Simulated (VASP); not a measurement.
A run of VASP 6.6.1:

File INCAR:

```
PREC = Accurate
ENCUT = 750
EDIFF = 1E-6
ISMEAR = 0
SIGMA = 0.01
LREAL = False
LASPH = True
NELM = 120
ALGO = Normal
ISIF = 2
LWAVE = False
LCHARG = True
GGA = PE
LELF = True
LVHAR = True
NBANDS = 13
GGA_COMPAT = False
```

File KPOINTS:

```
Automatic mesh
0
Gamma
  3 3 3
```

Contents of POSCAR:

```
Li2S
1.0
    0.0000000000      2.8351680000      2.8351680000
    2.8351680000      0.0000000000      2.8351680000
    2.8351680000      2.8351680000      0.0000000000
Li S
2 1
Direct
    0.7500000000      0.7500000000      0.7500000000
    0.2500000000      0.2500000000      0.2500000000
    0.0000000000      0.0000000000      0.0000000000
```

Potentials or basis: VASP PAW PBE potentials, release 64 (Li_sv, S).

Command:

```bash
$ cat potpaw_PBE.64/Li_sv/POTCAR potpaw_PBE.64/S/POTCAR > POTCAR
$ mpirun -np 1 vasp_std > vasp.out
```

Hardware: 1 thread of AMD EPYC 7R13 Processor (Zen 3), with other jobs on the host.

**Question.** How long does it take, and how much memory?

**Answer.** It took 6.8 s on 1 thread of AMD EPYC 7R13 Processor (Zen 3), with other jobs on the host, peak memory 0.16 GiB. Counts: scf iterations 13, k points 4.
